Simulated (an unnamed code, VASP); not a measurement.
HfMo14 in VASP and in the unnamed code

```
CELL_PARAMETERS angstrom
6.32262 0.00000 0.00000
0.00000 6.32262 0.00000
0.00000 0.00000 6.32262
ATOMIC_POSITIONS crystal
Mo 0.99810 0.99842 0.99762
Mo 0.99772 0.99803 0.50177
Mo 0.24662 0.24700 0.75723
Mo 0.99775 0.50256 0.99728
Mo 0.24661 0.75797 0.24613
Mo 0.98514 0.50542 0.50471
Mo 0.25247 0.74183 0.74105
Mo 0.50224 0.99800 0.99732
Mo 0.75767 0.24698 0.24615
Mo 0.50516 0.98547 0.50470
Mo 0.74151 0.25277 0.74104
Mo 0.50514 0.50542 0.98468
Mo 0.74152 0.74182 0.25202
Mo 0.75123 0.75158 0.75077
Hf 0.27210 0.27239 0.27165
```

Alike in both runs: task single point; functional PBEsol; k mesh 3 × 3 × 3; occupations methfessel-paxton of order 1, width 0.1 eV; no spin polarisation.

|  | VASP | unnamed code |
| --- | --- | --- |
| version | VASP 6.6.1 | unnamed code |
| potentials or method | VASP PAW PBE potentials, release 64 (Mo_sv, Hf_pv), cutoff 400 eV | plane-wave PAW DFT |
| valence electrons in the cell | 206 | 222 |

The unnamed code gave:

```
rms of the force components (eV/Å) : 0.038
```

Task: Estimate VASP's values.

Result: rms of the force components (eV/Å): 0.034.

VASP's potentials were made for PBE, not for PBEsol, and the unnamed code warns of the same on its side. The functional is the same, so the differences come from potentials, cutoffs and numerics. VASP's potentials hold 206 valence electrons a cell and the unnamed code's 222, so a difference there can come from the potentials and not from the codes.

Neither program's run includes spin-orbit coupling.

How long it took:

|  | VASP | unnamed code |
| --- | --- | --- |
| wall time | not given | 2.9 s |
| run on | 1 core | 8 threads |
| processor | Intel Xeon 6975P-C (Granite Rapids) | AMD EPYC 9R45 (Zen 5) |
| launch command | `mpirun -np 1 vasp_std > vasp.out` | `dft run input.yaml --threads 8 --pin off --max-ram 18841MiB --backend cpu --events-out ev --progress --plain --runs-dir out` |

Each time is that of a single run on a host shared with other jobs, which can slow it. A time includes anything else that the run computed. The unnamed code was a development build.
